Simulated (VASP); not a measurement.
# Cd (Pm-3m) in VASP: single point with LDA

Aim: the single point of Cd with LDA.

Program: VASP 6.6.1. These are calculated values, not measurements. Logs are shortened: lines on timing, memory, paths and dates and some standing lists are left out, and cuts for length are marked.

## 1. The cell of the first run

It takes space group Pm-3m (No. 221, cubic). Conventional cell: a = 3.641 Å, b = 3.641 Å, c = 3.641 Å, α = 90.00°, β = 90.00°, γ = 90.00°. Within 4.8 Å of Cd (site symmetry m-3m) lie 6 Cd at 3.64 Å.

This isn't the form of Cd at room conditions, which is hcp.

## 2. Single point, LDA

The input, INCAR:

```
SYSTEM = Cd
  PREC = Accurate
  ENCUT = 520
  EDIFF = 1E-7
  ISMEAR = 0
  SIGMA = 0.05
  LREAL = .False.
  LASPH = .True.
  NELM = 80
  ALGO = Normal
  ISIF = 2
  LWAVE = .False.
  LCHARG = .True.
  LELF = .True.
  LVHAR = .True.
  NBANDS = 12
```

The input, KPOINTS:

```
regular mesh
0
Gamma
  8 8 8
  0 0 0
```

The input, POSCAR:

```
Cd
1.0
    3.6409900000      0.0000000000      0.0000000000
    0.0000000000      3.6409900000      0.0000000000
    0.0000000000      0.0000000000      3.6409900000
Cd
1
Direct
    0.0000000000      0.0000000000      0.0000000000
```

Potentials or basis: VASP PAW LDA potentials, release 64 (Cd).

Run with:

```
cat potpaw_LDA.64/Cd/POTCAR > POTCAR
mpirun -np 1 vasp_std > vasp.out
```

OUTCAR:

```text
SYSTEM = Cd
   PREC = Accurate
   ENCUT = 520
   EDIFF = 1E-7
   ISMEAR = 0
   LREAL = .False.
   LASPH = .True.
   NELM = 80
   ISIF = 2

 ion  position               nearest neighbor table
   1  0.000  0.000  0.000-

  LATTYP: Found a simple cubic cell.
 ALAT       =     3.6409900000

  Lattice vectors:

 A1 = (   3.6409900000,   0.0000000000,   0.0000000000)
 A2 = (   0.0000000000,   3.6409900000,   0.0000000000)
 A3 = (   0.0000000000,   0.0000000000,   3.6409900000)

Analysis of symmetry for initial positions (statically):
=====================================================================
 Subroutine PRICEL returns:
 Original cell was already a primitive cell.

 Routine SETGRP: Setting up the symmetry group for a
 simple cubic supercell.

 Subroutine GETGRP returns: Found 48 space group operations
 (whereof 48 operations were pure point group operations)
 out of a pool of 48 trial point group operations.

The static configuration has the point symmetry O_h .

Analysis of symmetry for dynamics (positions and initial velocities):
=====================================================================
 Subroutine PRICEL returns:
 Original cell was already a primitive cell.

 Routine SETGRP: Setting up the symmetry group for a
 simple cubic supercell.

 Subroutine GETGRP returns: Found 48 space group operations
 (whereof 48 operations were pure point group operations)
 out of a pool of 48 trial point group operations.

The dynamic configuration has the point symmetry O_h .

 Subroutine INISYM returns: Found 48 space group operations
 (whereof 48 operations are pure point group operations),
 and found     1 'primitive' translations

----------------------------------------------------------------------------------------

                                     Primitive cell

  volume of cell :      48.2679

  direct lattice vectors                    reciprocal lattice vectors
     3.640990000  0.000000000  0.000000000     0.274650576  0.000000000  0.000000000
     0.000000000  3.640990000  0.000000000     0.000000000  0.274650576  0.000000000
     0.000000000  0.000000000  3.640990000     0.000000000  0.000000000  0.274650576

  length of vectors
     3.640990000  3.640990000  3.640990000     0.274650576  0.274650576  0.274650576

  position of ions in fractional coordinates (direct lattice)
     0.000000000  0.000000000  0.000000000

  ion indices of the primitive-cell ions
   primitive index   ion index
                 1           1

----------------------------------------------------------------------------------------

 KPOINTS: regular mesh

Automatic generation of k-mesh.
 Grid dimensions read from file:
 generate k-points for:    8    8    8

 Generating k-lattice:

  Cartesian coordinates                     Fractional coordinates (reciprocal lattice)
     0.034331322  0.000000000  0.000000000     0.125000000  0.000000000  0.000000000
     0.000000000  0.034331322  0.000000000     0.000000000  0.125000000  0.000000000
     0.000000000  0.000000000  0.034331322     0.000000000  0.000000000  0.125000000

  Length of vectors
     0.034331322  0.034331322  0.034331322

  Shift w.r.t. Gamma in fractional coordinates (k-lattice)
     0.000000000  0.000000000  0.000000000

 Subroutine IBZKPT returns following result:
 ===========================================

 Found     35 irreducible k-points:

 Following reciprocal coordinates:
            Coordinates               Weight
  0.000000  0.000000  0.000000      1.000000
  0.125000  0.000000  0.000000      6.000000
  0.250000  0.000000  0.000000      6.000000
  0.375000  0.000000  0.000000      6.000000
  0.500000  0.000000  0.000000      3.000000
  0.125000  0.125000  0.000000     12.000000
[... 16 lines left out ...]
  0.375000  0.375000  0.125000     24.000000
  0.500000  0.375000  0.125000     24.000000
 [... further k-points ...]
   k-points           NKPTS =     35   k-points in BZ     NKDIM =     35   number of bands    NBANDS=     12
   number of dos      NEDOS =    301   number of ions     NIONS =      1
   total plane-waves  NPLWV =  21952
   dimension x,y,z NGX =    28 NGY =   28 NGZ =   28
   dimension x,y,z NGXF=    56 NGYF=   56 NGZF=   56
   ions per type =               1
   NGX,Y,Z   is equivalent  to a cutoff of  12.78, 12.78, 12.78 a.u.
   NGXF,Y,Z  is equivalent  to a cutoff of  25.57, 25.57, 25.57 a.u.
 SYSTEM =  Cd
   PREC   = accura    normal or accurate (medium, high low for compatibility)
   ISTART =      0    job   : 0-new  1-cont  2-samecut
   ICHARG =      2    charge: 1-file 2-atom 10-const
   ISPIN  =      1    spin polarized calculation?
   LNONCOLLINEAR =      F non collinear calculations
   LSORBIT =      F    spin-orbit coupling
   LASPH  =      T    aspherical Exc in radial PAW
   ENCUT  =  520.0 eV  38.22 Ry    6.18 a.u.   6.77  6.77  6.77*2*pi/ulx,y,z
   NELM   =     80;   NELMIN=  2; NELMDL= -5     # of ELM steps
   EDIFF  = 0.1E-06   stopping-criterion for ELM
   LREAL  =      F    real-space projection
   EDIFFG = 0.1E-05   stopping-criterion for IOM
   NSW    =      0    number of steps for IOM
   IBRION =     -1    ionic relax: 0-MD 1-quasi-New 2-CG
   NFREE  =      0    steps in history (QN), initial steepest desc. (CG)
   ISIF   =      2    stress and relaxation
   ISYM   =      2    0-nonsym 1-usesym 2-fastsym
   POTIM  = 0.5000    time-step for ionic-motion
   TEBEG  =    0.0;   TEEND  =   0.0 temperature during run
   PSTRESS=    0.0 pullay stress
   NELECT =      12.0000    total number of electrons
   NUPDOWN=      -1.0000    fix difference up-down
   EMIN   =  10.00;   EMAX   =-10.00  energy-range for DOS
   EFERMI =   0.00;   METHOD = LEGACY
   ISMEAR =     0;   SIGMA  =   0.05  broadening in eV -4-tet -1-fermi 0-gaus
   EFERMI_NEDOS =   21; number of points for ismear=-14 and -15
   IALGO  =     38    algorithm
   IMIX   =      4    mixing-type and parameters
     AMIX     =   0.40;   BMIX     =  1.00
     AMIX_MAG =   1.60;   BMIX_MAG =  1.00
  volume/ion in A,a.u.               =      48.27       325.73
  Fermi-wavevector in a.u.,A,eV,Ry     =   1.029396  1.945276 14.417494  1.059656
  Thomas-Fermi vector in A             =   2.163441
   LORBIT       =      0    0 simple, 1 ext, 2 COOP (PROOUT), +10 PAW based schemes
   GGA     = CA    functional components
   LHFCALC =     F    Hartree Fock is set to
   AEXX    =    0.0000 exact exchange contribution
   IVDW    =     0    specifies the selected vdW correction
   LEPSILON=     F    determine dielectric tensor
   LRPA    =     F    only Hartree local field effects (RPA)
 non-spin polarized calculation
 Gauss-broadening in eV      SIGMA  =   0.05
  energy-cutoff  :      520.00
  volume of cell :       48.27
 maximum number of plane-waves:      1328
 NGX is ok and might be reduce to    28

 number of electron      12.0000007 magnetization

 Free energy of the ion-electron system (eV)
  ---------------------------------------------------
  ext. energy  EPLUGINS =         0.00000000
  ---------------------------------------------------
  free energy    TOTEN  =        -0.57489032 eV

  energy without entropy =       -0.57447092  energy(sigma->0) =       -0.57468062

 E-fermi :  -1.1966     XC(G=0):  -7.5843

 val. band max:       -1.2306976747   @ k =   0.5000   0.1250   0.1250
 cond. band min:      -1.0918552114   @ k =   0.5000   0.5000   0.2500
 fundamental gap:      0.1388424633
 Fermi energy:        -1.1966018858

 k-point     1 :       0.0000    0.0000    0.0000
  band No.  band energies     occupation
      1      -9.5189      2.00000
      2      -9.5189      2.00000
      3      -9.1695      2.00000
      4      -9.1695      2.00000
      5      -9.1695      2.00000
      6      -6.0069      2.00000
      7       5.4451      0.00000
      8       5.4451      0.00000
      9       5.4451      0.00000
     10       7.9049      0.00000
     11       8.2152      0.00000
     12       8.2152      0.00000

 k-point     2 :       0.1250    0.0000    0.0000
  band No.  band energies     occupation
      1      -9.5155      2.00000
      2      -9.4818      2.00000
      3      -9.1840      2.00000
      4      -9.1840      2.00000
      5      -9.1683      2.00000
      6      -5.8322      2.00000
      7       3.6889      0.00000
      8       5.6312      0.00000
      9       5.6312      0.00000
     10       8.1385      0.00000
     11       8.3551      0.00000
     12      10.1681      0.00000

 k-point     3 :       0.2500    0.0000    0.0000
  band No.  band energies     occupation
      1      -9.5073      2.00000
      2      -9.3948      2.00000
      3      -9.2186      2.00000
      4      -9.2186      2.00000
      5      -9.1653      2.00000
      6      -5.3083      2.00000
      7       1.3726      0.00000
      8       6.1499      0.00000
      9       6.1499      0.00000
     10       8.5598      0.00000
     11       8.7792      0.00000
     12      13.0202      0.00000
[... 286 lines left out ...]
 k-point    23 :       0.3750    0.3750    0.1250
  band No.  band energies     occupation
      1      -9.3752      2.00000
      2      -9.3544      2.00000
      3      -9.2634      2.00000
      4      -9.2617      2.00000
      5      -9.1365      2.00000
      6      -2.8474      2.00000
      7       0.8515      0.00000
      8       1.1611      0.00000
      9       5.2755      0.00000
     10       6.6069      0.00000
     11      10.2564      0.00000
     12      10.6751      0.00000

 k-point    24 :       0.5000    0.3750    0.1250
  band No.  band energies     occupation
      1      -9.3949      2.00000
      2      -9.3465      2.00000
      3      -9.2770      2.00000
      4      -9.2605      2.00000
      5      -9.0990      2.00000
      6      -2.2365      2.00000
      7      -0.0180      0.00000
      8       1.4690      0.00000
      9       4.5063      0.00000
     10       7.0855      0.00000
     11       9.6738      0.00000
     12      11.0734      0.00000

 [... further k-points ...]
[... 5 lines left out ...]
  --------------------------------------------------------------------------------------
  -------------------------------------------------------------------------------------
  Total       -1.1439224     -1.1439224     -1.1439224     -0.0000000      0.0000000     -0.0000000
  in kB      -37.9707080    -37.9707080    -37.9707080     -0.0000000      0.0000000     -0.0000000
  external PRESSURE =     -37.9707080 kB  Pullay stress =       0.0000000 kB

 VOLUME and BASIS-vectors are now :
 -----------------------------------------------------------------------------
  energy-cutoff  :      520.00
  volume of cell :       48.27
      direct lattice vectors                 reciprocal lattice vectors
     3.640990000  0.000000000  0.000000000     0.274650576  0.000000000  0.000000000
     0.000000000  3.640990000  0.000000000     0.000000000  0.274650576  0.000000000
     0.000000000  0.000000000  3.640990000     0.000000000  0.000000000  0.274650576

 POSITION                                       TOTAL-FORCE (eV/Angst)
 -----------------------------------------------------------------------------------
      0.00000      0.00000      0.00000         0.000000      0.000000      0.000000
 -----------------------------------------------------------------------------------
    total drift:                               -0.000000     -0.000000     -0.000000

  FREE ENERGIE OF THE ION-ELECTRON SYSTEM (eV)
  ---------------------------------------------------
  free  energy   TOTEN  =        -0.5748903194 eV

  energy  without entropy=       -0.5744709210  energy(sigma->0) =       -0.57468062
```

It took 16 s on 1 thread of Intel Xeon Platinum 8259CL at 2.50GHz (Skylake/Cascade Lake), shared host; peak memory 0.14 GiB.

What came out:

```
Free energy            : -0.5749 eV
Pressure               : -3.8 GPa
Band gap on the k mesh : zero (bands 6 and 7 overlap by 2.11 eV)
```

Levels at points of the mesh, in eV from the Fermi level:
```csv
k point,band 2,band 3,band 4,band 5,band 6,band 7,band 8,band 9,band 10,band 11
"(0.00, 0.00, 0.00)",-8.32,-7.97,-7.97,-7.97,-4.81,6.64,6.64,6.64,9.10,9.41
"(0.50, 0.00, 0.00)",-8.08,-8.07,-8.07,-7.96,-2.67,-0.40,8.43,8.43,11.13,11.68
"(0.50, 0.50, 0.00)",-8.19,-8.06,-8.06,-7.87,-0.55,1.42,1.42,4.81,10.23,13.43
"(0.50, 0.50, 0.50)",-8.20,-8.20,-7.86,-7.86,1.71,3.14,3.14,3.14,7.13,7.13
```

Caveat: the cell stands under tension.

The gap in the log of VASP goes by the Fermi energy; the results here count the filled bands.